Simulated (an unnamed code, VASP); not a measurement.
**Ge in VASP and in the unnamed code**

```
Ge
1.0
     4.06196    0.00000    0.00000
     0.00000    5.74448    0.00000
     0.00000    0.00000    4.08778
Ge
4
Cartesian
  0.0000 0.0000 0.0000
  2.0310 2.8722 2.0439
  0.0000 1.4361 2.0439
  2.0310 4.3084 0.0000
```

Alike in both runs: task single point; functional PBE; k mesh 4 × 4 × 4; occupations gaussian, width 0.1 eV; no spin polarisation.

|  | VASP | unnamed code |
| --- | --- | --- |
| version | VASP 6.6.1 | unnamed code |
| potentials or method | VASP PAW PBE potentials, release 64 (Ge_d) | scalar-relativistic, plane waves, PAW |
| plane-wave cutoff (eV) | 500 | 420 |
| valence electrons in the cell | 56 | 56 |

VASP gave:

| Property | Result |
| --- | --- |
| gap on the k mesh at the Fermi level (eV) | none |
| pressure (GPa) | 0.5 |
| traceless stress, the component that is largest in VASP (GPa) | -0.92 |
| rms of the force components (eV/Å) | 0.033 |

Task: Which values does the unnamed code return?

Result: gap on the k mesh at the Fermi level (eV): none; pressure (GPa): 0.6; traceless stress, the component that is largest in VASP (GPa): -0.92; rms of the force components (eV/Å): 0.034.

Atom by atom the forces differ by 0.000 eV/Å (rms over components). A gap of «none» marks a metal or a gap that the smearing closes.

The k mesh is coarse, so the values compare programs but aren't converged.

Run times:

- unnamed code: 2.3 s of wall time on 4 threads of an Intel Xeon at 2.7 GHz, started by `dft run input.yaml --threads 4 --pin off --max-ram 10240MiB --backend cpu --events-out ev --progress --plain --runs-dir out`.

Each time is that of a single run on a host shared with other jobs, which can slow it. A time includes anything else that the run computed. The unnamed code was a development build. These times show the scale of the cost.
